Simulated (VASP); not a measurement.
A run of VASP 6.6.1 is set up as follows.

File POSCAR:

```
BeSi11N15
1.0
    7.6633883300      0.0000000000      0.0000000000
   -3.8316941700      6.6366889800      0.0000000000
    0.0000000000      0.0000000000      5.8522780000
Si N Be
11 15 1
Direct
    0.2331379200      0.8247602600      0.3849499100
    0.4009267500      0.2294803600      0.1253541100
    0.8296491300      0.6059832600      0.1253446500
    0.1812489600      0.4000866900      0.3743596500
    0.5960266000      0.7734623400      0.3756730800
    0.7751701400      0.1777391300      0.1253458100
    0.2331389400      0.8247732900      0.8657273700
    0.8266710400      0.6008161200      0.6253436500
    0.1812464300      0.4000958400      0.8763386200
    0.5960261400      0.7734632200      0.8750170300
    0.7773666500      0.1793583200      0.6253462900
    0.3349806600      0.6651869500      0.3766262500
    0.6710240400      0.3398347300      0.1253431900
    0.9675323100      0.6733959900      0.3780018300
    0.3028317600      0.9678657900      0.1253432900
    0.6791842600      0.7164270400      0.1253447500
    0.3366273500      0.2989263400      0.3749148500
    0.0344152000      0.3309213600      0.1253501300
    0.7015481300      0.0370998700      0.3764318100
    0.3349796900      0.6651962600      0.8740567900
    0.9675329800      0.6734039500      0.8726860700
    0.6681596000      1.3354401800      0.6253513000
    0.6731467300      0.7090124700      0.6253446800
    0.3366240600      0.2989335000      0.8757976100
    0.0381496700      0.3295787000      0.6253475900
    0.7015513200      0.0370990400      0.8742605100
    0.4240587500      0.2857322100      0.6253642300
```

INCAR.step1

```
SYSTEM = BeSi11N15
ALGO     = Normal         ! electronic algorithm
EDIFF    = 1E-5           ! SCF threshold, eV
ENCUT    = 520            ! plane-wave cutoff, eV
GGA      = PE             ! functional
GGA_COMPAT= .False.      
ISIF     = 2              ! what is computed and relaxed
ISMEAR   = -1             ! smearing method
ISPIN    = 2              ! spin polarisation
LASPH    = .True.         ! aspherical terms in the spheres
LORBIT   = 11             ! projections on sites
LREAL    = .False.        ! projectors in reciprocal space
LWAVE    = .True.         ! write WAVECAR
MAGMOM   = 0 0 0 0 0 0 0 0 0 0 0 0 0.27 0 0 0 0.01 0 0 0 0 0.51 0 0.01 0 0 0 ! initial moments
NBANDS   = 84             ! bands
NELM     = 200            ! most SCF steps
NUPDOWN  = 1.0            ! fixed moment
PREC     = Accurate       ! precision mode
SIGMA    = 0.01           ! smearing width, eV
```

INCAR.step2

```
SYSTEM = BeSi11N15
AEXX     = 0.25           ! exact-exchange fraction
ALGO     = Normal         ! electronic algorithm
EDIFF    = 1E-6           ! SCF threshold, eV
ENCUT    = 520            ! plane-wave cutoff, eV
GGA      = PE             ! functional
GGA_COMPAT= .False.      
ISIF     = 2              ! what is computed and relaxed
ISMEAR   = -1             ! smearing method
ISPIN    = 2              ! spin polarisation
ISTART   = 1            
LASPH    = .True.         ! aspherical terms in the spheres
LCHARG   = .True.         ! write CHGCAR
LELF     = .True.         ! ELF
LHFCALC  = .True.         ! exact exchange
LORBIT   = 11             ! projections on sites
LREAL    = .False.        ! projectors in reciprocal space
LVHAR    = .True.       
LWAVE    = .False.        ! write WAVECAR
MAGMOM   = 0 0 0 0 0 0 0 0 0 0 0 0 0.27 0 0 0 0.01 0 0 0 0 0.51 0 0.01 0 0 0 ! initial moments
NBANDS   = 84             ! bands
NELM     = 200            ! most SCF steps
NUPDOWN  = 1.0            ! fixed moment
PREC     = Accurate       ! precision mode
PRECFOCK = Fast         
SIGMA    = 0.01           ! smearing width, eV
```

KPOINTS

```
k-points
0
Gamma
  1 1 1
  0 0 0
```

Potentials or basis: VASP PAW PBE potentials, release 64 (Si, N, Be).

The run is started by

```sh
$ cat potpaw_PBE.64/Si/POTCAR potpaw_PBE.64/N/POTCAR potpaw_PBE.64/Be/POTCAR > POTCAR
$ cp INCAR.step1 INCAR
$ mpirun -np 1 vasp_gam > vasp.out
$ cp INCAR.step2 INCAR
$ mpirun -np 1 vasp_gam > vasp.out
```

(1) Estimate the pressure.

(2) What does it give for the largest force?

Answers

(1) -7.6 GPa.

(2) 0.568 eV/Å.

Caveat: the k points lie up to 1.07 Å⁻¹ apart; the PAW data sets were made with another functional, which shifts forces and pressure a little; the total moment is fixed, so each spin has its own Fermi level.

The PBE0 single point behind this (27 atoms in its input) took 11 min (wall time) on one MPI rank of Intel Xeon 8259CL. The host was shared, so the time is rough.
